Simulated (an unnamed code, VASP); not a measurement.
# Two plane-wave programs on Bi

File INCAR:

```
SYSTEM = Bi
PREC = Accurate ; ENCUT = 500
EDIFF = 1E-7 ; ISMEAR = -1
SIGMA = 0.1 ; LREAL = .False.
LASPH = .True. ; NELM = 120
ALGO = Normal ; ISIF = 3
LWAVE = .False. ; LCHARG = .False.
IBRION = 2 ; NSW = 80
EDIFFG = -0.03 ; GGA_COMPAT = .False.
NELMIN = 4
```

KPOINTS

```
Automatic mesh
0
Gamma
  10 10 10
  0 0 0
```

File POSCAR:

```
Bi
1.0
    2.2675000000      1.3091417354      3.9380000000
   -2.2675000000      1.3091417354      3.9380000000
    0.0000000000     -2.6182834708      3.9380000000
Bi
2
Direct
    0.2340003333      0.2340003333      0.2340003333
    0.7659996667      0.7659996667      0.7659996667
```

Input for the unnamed code:

```yaml
crystal:
  lattice:
    a: 4.535
    b: 4.535
    c: 11.814
    alpha: 90.0
    beta: 90.0
    gamma: 120.0
  space_group: 166
  atoms:
    - { symbol: Bi, position: [0.3333333333333333, 0.6666666666666666, 0.900667] }
  reduce_to_primitive: true
basis:
  ecutwfc: 450.0
kpoints:
  mp_grid:
    grid: [10, 10, 10]
    shift: [0.0, 0.0, 0.0]
hamiltonian:
  xc: lda
  dispersion: none
scf:
  occupations:
    method: fermi_dirac
    width: 0.1
relax:
  f_tol: 0.03
  max_steps: 60
  cell: {}
```

Alike in both runs: task relaxation of cell and atoms; functional LDA; k mesh 10 × 10 × 10; occupations fermi-dirac, width 0.1 eV; no spin polarisation.

```csv
,VASP,unnamed code
version,VASP 6.6.1,unnamed code
potentials or method,"VASP PAW LDA potentials, release 64 (Bi_d), cutoff 500 eV","plane waves, PAW"
valence electrons in the cell,30,30
```

VASP gave:

```
relaxed volume (Å³/atom)                                                      : 33.55
relaxed length of the cell vector where the two differ most in proportion (Å) : 4.628
```

Q: What did the unnamed code give for the same quantities?

A: Relaxed volume (Å³/atom): 33.49; relaxed length of the cell vector where the two differ most in proportion (Å): 4.624.

LDA's correlation is that of Perdew and Zunger in VASP and of Perdew and Wang (1992) in the unnamed code.

Spin-orbit coupling is off throughout.
